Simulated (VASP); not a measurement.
# ScAl (Cmcm) in VASP: further runs, part 2 of 2

VASP 6.6.1. Earlier steps stand in the parts before.

**3. Single point, PBEsol (19.06 Å³/atom)**

This run uses another cell than the first one, of 19.06 Å³/atom.

INCAR reads:

```
SYSTEM = ScAl
PREC     = Accurate       ! precision mode
ENCUT    = 520            ! plane-wave cutoff, eV
EDIFF    = 1E-6           ! SCF threshold, eV
ISMEAR   = 0              ! smearing method
SIGMA    = 0.1            ! smearing width, eV
LREAL    = .False.        ! projectors in reciprocal space
LASPH    = .True.         ! aspherical terms in the spheres
NELM     = 60             ! most SCF steps
ALGO     = Fast           ! electronic algorithm
ISIF     = 2              ! what is computed and relaxed
LWAVE    = .False.        ! write WAVECAR
LCHARG   = .False.        ! write CHGCAR
GGA      = PS             ! functional
NBANDS   = 22             ! bands
```

KPOINTS reads:

```
Automatic mesh
0
Gamma
  14 14 10
  0 0 0
```

POSCAR reads:

```
ScAl
1.0
    1.6197000667     -5.4673581842      0.0000000000
    1.6197000667      5.4673581842      0.0000000000
    0.0000000000      0.0000000000      4.3056065792
Sc Al
2 2
Direct
    0.8364242923      0.1635757077      0.2500000000
    0.1635757077      0.8364242923      0.7500000000
    0.5691513055      0.4308486945      0.2500000000
    0.4308486945      0.5691513055      0.7500000000
```

Potentials or basis: VASP PAW PBE potentials, release 64 (Sc_sv, Al).

On the command line:

```
cat potpaw_PBE.64/Sc_sv/POTCAR potpaw_PBE.64/Al/POTCAR > POTCAR
mpirun -np 1 vasp_std > vasp.out
```

OUTCAR:

```text
SYSTEM = ScAl
   PREC = Accurate
   ENCUT = 520
   EDIFF = 1E-6
   ISMEAR = 0
   LREAL = .False.
   LASPH = .True.
   NELM = 60
   ISIF = 2
   GGA = PS

 ion  position               nearest neighbor table
   1  0.836  0.164  0.250-   4 2.89   4 2.89   4 2.89   4 2.89   3 2.92   3 3.02   3 3.02   2 3.29
                             2 3.29   2 3.29   2 3.29
   2  0.164  0.836  0.750-   3 2.89   3 2.89   3 2.89   3 2.89   4 2.92   4 3.02   4 3.02   1 3.29
                             1 3.29   1 3.29   1 3.29
   3  0.569  0.431  0.250-   4 2.63   4 2.63   2 2.89   2 2.89   2 2.89   2 2.89   1 2.92   1 3.02
                             1 3.02
   4  0.431  0.569  0.750-   3 2.63   3 2.63   1 2.89   1 2.89   1 2.89   1 2.89   2 2.92   2 3.02
                             2 3.02

  LATTYP: Found a base centered orthorhombic cell.
 ALAT       =     3.2394001334
 B/A-ratio  =     3.3755374199
 C/A-ratio  =     1.3291370013

  Lattice vectors:

 A1 = (   1.6197000667,  -5.4673581842,   0.0000000000)
 A2 = (   1.6197000667,   5.4673581842,   0.0000000000)
 A3 = (   0.0000000000,   0.0000000000,   4.3056065792)

Analysis of symmetry for initial positions (statically):
=====================================================================
 Subroutine PRICEL returns:
 Original cell was already a primitive cell.

 Routine SETGRP: Setting up the symmetry group for a
 base centered orthorhombic supercell.

 Subroutine GETGRP returns: Found  8 space group operations
 (whereof  4 operations were pure point group operations)
 out of a pool of  8 trial point group operations.

The static configuration has the point symmetry C_2h.
 The point group associated with its full space group is D_2h.

Analysis of symmetry for dynamics (positions and initial velocities):
=====================================================================
 Subroutine PRICEL returns:
 Original cell was already a primitive cell.

 Routine SETGRP: Setting up the symmetry group for a
 base centered orthorhombic supercell.

 Subroutine GETGRP returns: Found  8 space group operations
 (whereof  4 operations were pure point group operations)
 out of a pool of  8 trial point group operations.

The dynamic configuration has the point symmetry C_2h.
 The point group associated with its full space group is D_2h.

 Subroutine INISYM returns: Found  8 space group operations
 (whereof  4 operations are pure point group operations),
 and found     1 'primitive' translations

----------------------------------------------------------------------------------------

                                     Primitive cell

  volume of cell :      76.2564

  direct lattice vectors                    reciprocal lattice vectors
     1.619700067 -5.467358184  0.000000000     0.308699129 -0.091451846  0.000000000
     1.619700067  5.467358184  0.000000000     0.308699129  0.091451846  0.000000000
     0.000000000  0.000000000  4.305606579     0.000000000  0.000000000  0.232255312

  length of vectors
     5.702230600  5.702230600  4.305606579     0.321960545  0.321960545  0.232255312

  position of ions in fractional coordinates (direct lattice)
     0.836424292  0.163575708  0.250000000
     0.163575708  0.836424292  0.750000000
     0.569151306  0.430848694  0.250000000
     0.430848694  0.569151306  0.750000000

  ion indices of the primitive-cell ions
   primitive index   ion index
                 1           1
[... 33 lines left out ...]
  0.071429  0.000000  0.000000      4.000000
  0.142857  0.000000  0.000000      4.000000
  0.214286  0.000000  0.000000      4.000000
  0.285714  0.000000  0.000000      4.000000
  0.357143  0.000000  0.000000      4.000000
[... 16 lines left out ...]
  0.214286  0.142857  0.000000      4.000000
  0.285714  0.142857  0.000000      4.000000
 [... further k-points ...]
   k-points           NKPTS =    342   k-points in BZ     NKDIM =    342   number of bands    NBANDS=     22
   number of dos      NEDOS =    301   number of ions     NIONS =      4
   total plane-waves  NPLWV =  56448
   dimension x,y,z NGX =    42 NGY =   42 NGZ =   32
   dimension x,y,z NGXF=    84 NGYF=   84 NGZF=   64
   ions per type =               2   2
   NGX,Y,Z   is equivalent  to a cutoff of  12.24, 12.24, 12.36 a.u.
   NGXF,Y,Z  is equivalent  to a cutoff of  24.49, 24.49, 24.71 a.u.
 SYSTEM =  ScAl
   PREC   = accura    normal or accurate (medium, high low for compatibility)
   ISTART =      0    job   : 0-new  1-cont  2-samecut
   ICHARG =      2    charge: 1-file 2-atom 10-const
   ISPIN  =      1    spin polarized calculation?
   LNONCOLLINEAR =      F non collinear calculations
   LSORBIT =      F    spin-orbit coupling
   LASPH  =      T    aspherical Exc in radial PAW
   ENCUT  =  520.0 eV  38.22 Ry    6.18 a.u.  10.60 10.60  8.01*2*pi/ulx,y,z
   NELM   =     60;   NELMIN=  2; NELMDL= -5     # of ELM steps
   EDIFF  = 0.1E-05   stopping-criterion for ELM
   LREAL  =      F    real-space projection
   EDIFFG = 0.1E-04   stopping-criterion for IOM
   NSW    =      0    number of steps for IOM
   IBRION =     -1    ionic relax: 0-MD 1-quasi-New 2-CG
   NFREE  =      0    steps in history (QN), initial steepest desc. (CG)
   ISIF   =      2    stress and relaxation
   ISYM   =      2    0-nonsym 1-usesym 2-fastsym
   POTIM  = 0.5000    time-step for ionic-motion
   TEBEG  =    0.0;   TEEND  =   0.0 temperature during run
   PSTRESS=    0.0 pullay stress
   NELECT =      28.0000    total number of electrons
   NUPDOWN=      -1.0000    fix difference up-down
   EMIN   =  10.00;   EMAX   =-10.00  energy-range for DOS
   EFERMI =   0.00;   METHOD = LEGACY
   ISMEAR =     0;   SIGMA  =   0.10  broadening in eV -4-tet -1-fermi 0-gaus
   EFERMI_NEDOS =   21; number of points for ismear=-14 and -15
   IALGO  =     68    algorithm
   IMIX   =      4    mixing-type and parameters
     AMIX     =   0.40;   BMIX     =  1.00
     AMIX_MAG =   1.60;   BMIX_MAG =  1.00
  volume/ion in A,a.u.               =      19.06       128.65
  Fermi-wavevector in a.u.,A,eV,Ry     =   1.172291  2.215308 18.698020  1.374266
  Thomas-Fermi vector in A             =   2.308722
   LORBIT       =      0    0 simple, 1 ext, 2 COOP (PROOUT), +10 PAW based schemes
   GGA     = PS    functional components
   LHFCALC =     F    Hartree Fock is set to
   AEXX    =    0.0000 exact exchange contribution
   IVDW    =     0    specifies the selected vdW correction
   LEPSILON=     F    determine dielectric tensor
   LRPA    =     F    only Hartree local field effects (RPA)
 non-spin polarized calculation
 RMM-DIIS sequential band-by-band and
 Gauss-broadening in eV      SIGMA  =   0.10
  energy-cutoff  :      520.00
  volume of cell :       76.26
 maximum number of plane-waves:      2071
   NGX = 21   NGY = 21   NGZ = 17

 number of electron      28.0000006 magnetization

 Free energy of the ion-electron system (eV)
  ---------------------------------------------------
  ext. energy  EPLUGINS =         0.00000000
  ---------------------------------------------------
  free energy    TOTEN  =       -23.01809162 eV

  energy without entropy =      -22.99354556  energy(sigma->0) =      -23.00581859

 E-fermi :   5.6118     XC(G=0): -10.4038

 val. band max:        5.6115252198   @ k =   0.3571   0.1429   0.3000
 cond. band min:       5.6138731544   @ k =   0.2857   0.2143   0.3000
 fundamental gap:      0.0023479345
 Fermi energy:         5.6117980955

 k-point     1 :       0.0000    0.0000    0.0000
  band No.  band energies     occupation
      1     -43.3184      2.00000
      2     -43.2798      2.00000
      3     -22.1535      2.00000
      4     -22.1436      2.00000
      5     -22.0256      2.00000
      6     -22.0006      2.00000
[... 589 lines left out ...]
     21       9.8569      0.00000
     22      10.0292      0.00000

 [... further k-points ...]

------------------------ aborting loop because EDIFF is reached ----------------------------------------

  FORCE on cell =-STRESS in cart. coord.  units (eV):
  Direction    XX          YY          ZZ          XY          YZ          ZX
  --------------------------------------------------------------------------------------
  -------------------------------------------------------------------------------------
  Total        1.2221258      1.2409238      1.2458870      0.0000000     -0.0000000      0.0000000
  in kB       25.6773388     26.0722923     26.1765716      0.0000000     -0.0000000      0.0000000
  external PRESSURE =      25.9754009 kB  Pullay stress =       0.0000000 kB

 VOLUME and BASIS-vectors are now :
 -----------------------------------------------------------------------------
  energy-cutoff  :      520.00
  volume of cell :       76.26
      direct lattice vectors                 reciprocal lattice vectors
     1.619700067 -5.467358184  0.000000000     0.308699129 -0.091451846  0.000000000
     1.619700067  5.467358184  0.000000000     0.308699129  0.091451846  0.000000000
     0.000000000  0.000000000  4.305606579     0.000000000  0.000000000  0.232255312

 POSITION                                       TOTAL-FORCE (eV/Angst)
 -----------------------------------------------------------------------------------
      1.61970     -3.67870      1.07640         0.000000      0.010353      0.000000
      1.61970      3.67870      3.22920         0.000000     -0.010353     -0.000000
      1.61970     -0.75615      1.07640         0.000000      0.001434      0.000000
      1.61970      0.75615      3.22920         0.000000     -0.001434     -0.000000
 -----------------------------------------------------------------------------------
    total drift:                               -0.000000     -0.000000      0.000000

  FREE ENERGIE OF THE ION-ELECTRON SYSTEM (eV)
  ---------------------------------------------------
  free  energy   TOTEN  =       -23.0180916157 eV

  energy  without entropy=      -22.9935455574  energy(sigma->0) =      -23.00581859
```

Wall time 8.1 min (1 thread of Intel Xeon 6975P-C (Granite Rapids), shared host); peak memory 0.61 GiB.

What came out:

```
Free energy            : -23.0181 eV
Pressure               : 2.6 GPa
Largest force          : 0.010 eV/Å
Band gap on the k mesh : zero (bands 14 and 15 overlap by 1.59 eV)
```

Forces in eV/Å, atoms in the order of the input:
```
Sc   0.000  0.010  0.000
Sc   0.000 -0.010  0.000
Al   0.000  0.001  0.000
Al   0.000 -0.001  0.000
```

Caveat: the PAW data sets were made with another functional, which shifts forces and pressure a little.

**4. Single point, PBEsol**

This run uses another cell than the first one, of 19.65 Å³/atom.

INCAR, as its differences from that of step 3:

```diff
@@ -3,3 +3,3 @@
 ENCUT    = 520            ! plane-wave cutoff, eV
-EDIFF    = 1E-6           ! SCF threshold, eV
+EDIFF    = 1E-7           ! SCF threshold, eV
 ISMEAR   = 0              ! smearing method
@@ -12,4 +12,6 @@
 LWAVE    = .False.        ! write WAVECAR
-LCHARG   = .False.        ! write CHGCAR
+LCHARG   = .True.         ! write CHGCAR
 GGA      = PS             ! functional
+LELF     = .True.         ! ELF
+LVHAR    = .True.       
 NBANDS   = 22             ! bands
```

KPOINTS reads:

```
regular mesh
0
Gamma
  14 14 10
  0 0 0
```

POSCAR reads:

```
ScAl
1.0
    1.6453573166     -5.5086346020      0.0000000000
    1.6453573166      5.5086346020      0.0000000000
    0.0000000000      0.0000000000      4.3368114825
Sc Al
2 2
Direct
    0.8372590795      0.1627409205      0.2500000000
    0.1627409205      0.8372590795      0.7500000000
    0.5696044068      0.4303955932      0.2500000000
    0.4303955932      0.5696044068      0.7500000000
```

Potentials or basis: VASP PAW PBE potentials, release 64 (Sc_sv, Al).

On the command line:

```
cat potpaw_PBE.64/Sc_sv/POTCAR potpaw_PBE.64/Al/POTCAR > POTCAR
mpirun -np 1 vasp_std > vasp.out
```

OUTCAR:

```text
SYSTEM = ScAl
   PREC = Accurate
   ENCUT = 520
   EDIFF = 1E-7
   ISMEAR = 0
   LREAL = .False.
   LASPH = .True.
   NELM = 60
   ISIF = 2
   GGA = PS

 ion  position               nearest neighbor table
   1  0.837  0.163  0.250-   4 2.91   4 2.91   4 2.91   4 2.91   3 2.95   3 3.04   3 3.04   2 3.33
                             2 3.33   2 3.33   2 3.33
   2  0.163  0.837  0.750-   3 2.91   3 2.91   3 2.91   3 2.91   4 2.95   4 3.04   4 3.04   1 3.33
                             1 3.33   1 3.33   1 3.33
   3  0.570  0.430  0.250-   4 2.66   4 2.66   2 2.91   2 2.91   2 2.91   2 2.91   1 2.95   1 3.04
                             1 3.04
   4  0.430  0.570  0.750-   3 2.66   3 2.66   1 2.91   1 2.91   1 2.91   1 2.91   2 2.95   2 3.04
                             2 3.04

  LATTYP: Found a base centered orthorhombic cell.
 ALAT       =     3.2907146332
 B/A-ratio  =     3.3479868150
 C/A-ratio  =     1.3178935173

  Lattice vectors:

 A1 = (   1.6453573166,  -5.5086346020,   0.0000000000)
 A2 = (   1.6453573166,   5.5086346020,   0.0000000000)
 A3 = (   0.0000000000,   0.0000000000,   4.3368114825)

Analysis of symmetry for initial positions (statically):
=====================================================================
 Subroutine PRICEL returns:
 Original cell was already a primitive cell.

 Routine SETGRP: Setting up the symmetry group for a
 base centered orthorhombic supercell.

 Subroutine GETGRP returns: Found  8 space group operations
 (whereof  4 operations were pure point group operations)
 out of a pool of  8 trial point group operations.

The static configuration has the point symmetry C_2h.
 The point group associated with its full space group is D_2h.

Analysis of symmetry for dynamics (positions and initial velocities):
=====================================================================
 Subroutine PRICEL returns:
 Original cell was already a primitive cell.

 Routine SETGRP: Setting up the symmetry group for a
 base centered orthorhombic supercell.

[... 129 lines left out ...]
     AMIX_MAG =   1.60;   BMIX_MAG =  1.00
  volume/ion in A,a.u.               =      19.65       132.63
  Fermi-wavevector in a.u.,A,eV,Ry     =   1.160449  2.192930 18.322164  1.346641
  Thomas-Fermi vector in A             =   2.297031
   LORBIT       =      0    0 simple, 1 ext, 2 COOP (PROOUT), +10 PAW based schemes
   GGA     = PS    functional components
   LHFCALC =     F    Hartree Fock is set to
   AEXX    =    0.0000 exact exchange contribution
   IVDW    =     0    specifies the selected vdW correction
   LEPSILON=     F    determine dielectric tensor
   LRPA    =     F    only Hartree local field effects (RPA)
 non-spin polarized calculation
 RMM-DIIS sequential band-by-band and
 Gauss-broadening in eV      SIGMA  =   0.10
  energy-cutoff  :      520.00
  volume of cell :       78.61
 maximum number of plane-waves:      2142
 NGX is ok and might be reduce to    48

 number of electron      28.0000001 magnetization

 Free energy of the ion-electron system (eV)
  ---------------------------------------------------
  ext. energy  EPLUGINS =         0.00000000
  ---------------------------------------------------
  free energy    TOTEN  =       -23.03777164 eV

  energy without entropy =      -23.01225111  energy(sigma->0) =      -23.02501137

 E-fermi :   5.3827     XC(G=0): -10.2805

 val. band max:        5.3823806362   @ k =   0.3571   0.3571   0.2000
 cond. band min:       5.3846866624   @ k =   0.5000  -0.0000   0.5000
 fundamental gap:      0.0023060262
 Fermi energy:         5.3826969450

 k-point     1 :       0.0000    0.0000    0.0000
  band No.  band energies     occupation
      1     -43.6497      2.00000
      2     -43.6170      2.00000
      3     -22.4668      2.00000
      4     -22.4596      2.00000
      5     -22.3539      2.00000
      6     -22.3339      2.00000
[... 589 lines left out ...]
     21       9.4250      0.00000
     22       9.7117      0.00000

 [... further k-points ...]

------------------------ aborting loop because EDIFF is reached ----------------------------------------

  FORCE on cell =-STRESS in cart. coord.  units (eV):
  Direction    XX          YY          ZZ          XY          YZ          ZX
  --------------------------------------------------------------------------------------
  -------------------------------------------------------------------------------------
  Total        0.0289021      0.0494739      0.0498591      0.0000000      0.0000000      0.0000000
  in kB        0.5890278      1.0082814      1.0161329      0.0000000      0.0000000      0.0000000
  external PRESSURE =       0.8711473 kB  Pullay stress =       0.0000000 kB

 VOLUME and BASIS-vectors are now :
 -----------------------------------------------------------------------------
  energy-cutoff  :      520.00
  volume of cell :       78.61
      direct lattice vectors                 reciprocal lattice vectors
     1.645357317 -5.508634602  0.000000000     0.303885360 -0.090766594  0.000000000
     1.645357317  5.508634602  0.000000000     0.303885360  0.090766594  0.000000000
     0.000000000  0.000000000  4.336811482     0.000000000  0.000000000  0.230584152

 POSITION                                       TOTAL-FORCE (eV/Angst)
 -----------------------------------------------------------------------------------
      1.64536     -3.71567      1.08420         0.000000      0.004871      0.000000
      1.64536      3.71567      3.25261         0.000000     -0.004871      0.000000
      1.64536     -0.76685      1.08420         0.000000      0.001949     -0.000000
      1.64536      0.76685      3.25261         0.000000     -0.001949     -0.000000
 -----------------------------------------------------------------------------------
    total drift:                                0.000000      0.000000      0.000000

  FREE ENERGIE OF THE ION-ELECTRON SYSTEM (eV)
  ---------------------------------------------------
  free  energy   TOTEN  =       -23.0377716398 eV

  energy  without entropy=      -23.0122511050  energy(sigma->0) =      -23.02501137
```

stdout:

```text
POSCAR found type information on POSCAR ScAl
 POSCAR found :  2 types and       4 ions
 scaLAPACK will be used
 -----------------------------------------------------------------------------
|                                                                             |
|                                                                             |
|     You enforced a specific xc type in the INCAR file but a different       |
|     I HOPE YOU KNOW WHAT YOU ARE DOING!                                     |
|                                                                             |
 -----------------------------------------------------------------------------

 LDA part: xc-table for (Slater+PW92), standard interpolation
 POSCAR, INCAR and KPOINTS ok, starting setup
 FFT: planning ... GRIDC
 FFT: planning ... GRID_SOFT
 FFT: planning ... GRID
 WAVECAR not read
 entering main loop
```

It took 9.5 min on 1 thread of Intel Xeon 6975P-C (Granite Rapids), shared host; peak memory 0.64 GiB.

What came out:

```
Free energy            : -23.0378 eV
Pressure               : 0.1 GPa
Largest force          : 0.005 eV/Å
Band gap on the k mesh : zero (bands 14 and 15 overlap by 1.59 eV)
```

Forces on the atoms (eV/Å):
```
Sc   0.000  0.005  0.000
Sc   0.000 -0.005  0.000
Al   0.000  0.002  0.000
Al   0.000 -0.002  0.000
```

Caveat: the PAW data sets were made with another functional, which shifts forces and pressure a little.

**5. Summary**

| cell | further INCAR settings | gap on the mesh (eV) | pressure (GPa) | largest force (eV/Å) |
| --- | --- | --- | --- | --- |
| a = 5.654, b = 5.654, c = 4.273 Å, angles 90.0, 90.0, 147.3°, 4 atoms, atomic positions A | ALGO = Fast; EDIFF = 1e-06; NBANDS = 22 | none | 5.5 | 0.01 |
| a = 5.702, b = 5.702, c = 4.306 Å, angles 90.0, 90.0, 147.0°, 4 atoms, atomic positions B | ALGO = Fast; EDIFF = 1e-06; NBANDS = 22 | none | 2.6 | 0.01 |
| a = 5.749, b = 5.749, c = 4.337 Å, angles 90.0, 90.0, 146.7°, 4 atoms, atomic positions C | ALGO = Fast; EDIFF = 1e-07; NBANDS = 22 | none | 0.1 | - |

Alike in all rows: task single point; level PBEsol; potentials or basis VASP PAW PBE potentials, release 64 (Sc_sv, Al); no spin polarisation; k mesh 14 × 14 × 10; cutoff (eV) 520; smearing gaussian 0.1 eV.

Caveats: the PAW data sets were made with another functional, which shifts forces and pressure a little; the cell stands under pressure (at least some runs).

Total energies depend on the potentials used, so only differences within one code and one set of settings carry meaning.
